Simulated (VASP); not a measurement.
The system is ZnGeP2.

```xyz
8
Lattice="-2.7501 2.7501 5.4211 2.7501 -2.7501 5.4211 2.7501 2.7501 -5.4211" Properties=species:S:1:pos:R:3 pbc="T T T"
Zn    0.0000    0.0000    0.0000
Zn    0.0000    2.7501    2.7106
Ge    0.0000    0.0000    5.4211
Ge    2.7501    0.0000    2.7106
P     1.3935    1.3750    1.3553
P     1.3750    4.1066   -1.3553
P     1.3566    1.3750    6.7764
P     1.3750   -1.3566    4.0659
```

* Program: VASP 6.6.1
* Task: relaxation of cell and atoms
* Functional: PBEsol
* Potentials or basis: VASP PAW PBE potentials, release 64 (Zn, Ge_d, P)
* Cutoff: 500 eV
* k mesh: 6 × 6 × 6
* Occupations: fermi-dirac, width 0.02 eV
* Spin: no spin polarisation

At the start: pressure -3.0 GPa; volume 20.50 Å³/atom.

Where does the relaxation end?

Over 5 steps the energy falls by 7.7 meV/atom and the volume is 19.71 Å³/atom (-3.9 %); space group I-42d (No. 122, to 0.1 Å) before and after.

Step by step:
```csv
step,energy change (eV),largest force (eV/Å),pressure (GPa),volume (Å³)
1,0.0000,0.0122,-3.00,164.00
2,-0.0483,0.0979,1.51,155.04
3,-0.0608,0.0697,0.00,157.74
4,-0.0614,0.0331,0.00,157.70
5,-0.0616,0.0024,0.00,157.67
```

Final structure:
```yaml
crystal:
  lattice:
    - [-2.71394, 2.71394, 5.35165]
    - [2.71394, -2.71394, 5.35165]
    - [2.71394, 2.71394, -5.35165]
  atoms:
    - { symbol: Zn, position: [0.00000, 0.00000, 0.00000] }
    - { symbol: Zn, position: [0.75000, 0.25000, 0.50000] }
    - { symbol: Ge, position: [0.50000, 0.50000, 0.00000] }
    - { symbol: Ge, position: [0.25000, 0.75000, 0.50000] }
    - { symbol: P, position: [0.37500, 0.37721, 0.50221] }
    - { symbol: P, position: [0.62279, 0.12500, 0.99779] }
    - { symbol: P, position: [0.87500, 0.87279, 0.49779] }
    - { symbol: P, position: [0.12721, 0.62500, 0.00221] }
```

Caveat: the PAW data sets were made with another functional, which shifts forces and pressure a little.

Run time: the PBEsol cell relaxation behind this (8 atoms in its input) took 36 min (wall time) on one MPI rank of virtual AMD Turin. Launch command: `mpirun -np 1 vasp_std > vasp.out`. The host was shared with other jobs.
